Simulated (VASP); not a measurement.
## Ru: relaxation of cell and atoms with PBEsol

Crystal: Ru.

```xyz
2
Lattice="0.0000 2.1642 2.1642 2.1642 0.0000 2.1642 2.1642 2.1642 0.0000" Properties=species:S:1:pos:R:3 pbc="T T T"
Ru   -0.5411   -0.5411   -0.5411
Ru    0.5411    0.5411    0.5411
```

This isn't the form of Ru at room conditions, which is hcp.

| Property | Result |
| --- | --- |
| Program | VASP 6.6.1 |
| Task | relaxation of cell and atoms |
| Functional | PBEsol |
| Potentials or basis | VASP PAW PBE potentials, release 64 (Ru_pv) |
| Cutoff | 600 eV |
| k mesh | 15 × 15 × 15 |
| Occupations | fermi-dirac, width 0.1 eV |
| Spin | no spin polarisation |
| Target pressure | 520 GPa |
| Dipole correction | no |
| Further INCAR settings | ALGO = Normal; EDIFF = 1e-06; IBRION = 2; EDIFFG = -0.005; NSW = 32; ISIF = 3 |

```json
{
  "Relaxed volume": "10.12 Å³/atom",
  "Relaxed cell": "a = 3.059 Å, b = 3.059 Å, c = 3.059 Å, α = 60.00°, β = 60.00°, γ = 60.00°",
  "Space group after relaxing (to 0.1 Å)": "Fd-3m (No. 227)",
  "Energy change on relaxing (the run minimises the enthalpy)": "+65.2 meV/atom",
  "Ionic steps": "4",
  "Pressure after relaxing": "520.0 GPa",
  "Band gap on the k mesh": "zero (bands 14 and 15 overlap by 2.04 eV)"
}
```

Step by step:
```csv
step,energy change (eV),largest force (eV/Å),pressure (GPa),volume (Å³)
1,0.0000,0.0000,516.62,20.27
2,2.1073,0.0000,571.62,19.65
3,0.1268,0.0000,519.90,20.23
4,0.1305,0.0000,520.03,20.23
```

Final structure:
```
Ru
1.0
     0.00000    2.16279    2.16279
     2.16279    0.00000    2.16279
     2.16279    2.16279    0.00000
Ru
2
Direct
  0.87500 0.87500 0.87500
  0.12500 0.12500 0.12500
```

Levels at points of the mesh, in eV from the Fermi level:
| k point | band 12 | band 13 | band 14 | band 15 | band 16 | band 17 |
| --- | --- | --- | --- | --- | --- | --- |
| (0.00, 0.00, 0.00) | -6.04 | -0.38 | -0.38 | -0.38 | 5.19 | 5.19 |

It took 79 s on 1 thread of AMD EPYC 9R14 (Zen 4) (shared host), peak memory 0.15 GiB.

Caveat: the cell is relaxed towards a set pressure, so the run minimises the enthalpy, not the energy; atoms lie so close that the PAW spheres overlap strongly, which falsifies energies and pressures; the PAW data sets were made with another functional, which shifts forces and pressure a little.
